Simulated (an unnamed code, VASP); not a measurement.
**AlN in VASP and in the unnamed code**

```
Al N
1.0
    -3.11356    0.00000    0.00000
     0.00000    5.39284    0.00000
     1.55678   -2.69642   -4.98335
Al N
4 4
Direct
  0.01055 0.33859 0.99848
  0.51055 0.83859 0.99848
  0.23794 0.90989 0.49848
  0.73794 0.40989 0.49848
  0.79816 0.15457 0.61652
  0.29816 0.65457 0.61652
  0.06836 0.71195 0.11652
  0.56836 0.21195 0.11652
```

Change from the starting cell: mode 4 frozen in at -0.035 Å and mode 15 at +0.070 Å (largest displacements).

Alike in both runs: task single point; functional PBEsol; k mesh 8 × 8 × 8; occupations gaussian, width 0.05 eV; no spin polarisation.

|  | VASP | unnamed code |
| --- | --- | --- |
| version | VASP 6.6.1 | unnamed code |
| potentials or method | VASP PAW PBE potentials, release 64 (Al, N) | scalar-relativistic, plane waves, PAW |
| plane-wave cutoff (eV) | 520 | 520 |
| valence electrons in the cell | 32 | 32 |

VASP gave:

```
gap on the k mesh at the Fermi level (eV)                     : 4.07
least direct gap on the mesh (eV)                             : 4.07
pressure (GPa)                                                : 1.7
traceless stress, the component that is largest in VASP (GPa) : 9.48
rms of the force components (eV/Å)                            : 1.034
```

Task: Estimate the unnamed code's values.

Result: gap on the k mesh at the Fermi level (eV): 4.05; least direct gap on the mesh (eV): 4.05; pressure (GPa): 1.6; traceless stress, the component that is largest in VASP (GPa): 9.35; rms of the force components (eV/Å): 1.024.

VASP's potentials were made for PBE, not for PBEsol, and the unnamed code warns of the same on its side. Atom by atom the forces differ by 0.009 eV/Å (rms over components).

Run times:

|  | VASP | unnamed code |
| --- | --- | --- |
| wall time | not given | 16 s |
| run on | 1 core | 2 threads |
| processor | Intel Xeon 6975P-C (Granite Rapids) | Arm Neoverse V1 |
| launch command | `mpirun -np 1 vasp_std > vasp.out` | `dft run input.yaml --threads 2 --pin off --max-ram 4096MiB --backend cpu --events-out ev --progress --plain --runs-dir out` |

Each time is that of a single run on a shared host, so it is rough. A time includes anything else that the run computed. The unnamed code was a development build. These times show the scale of the cost.
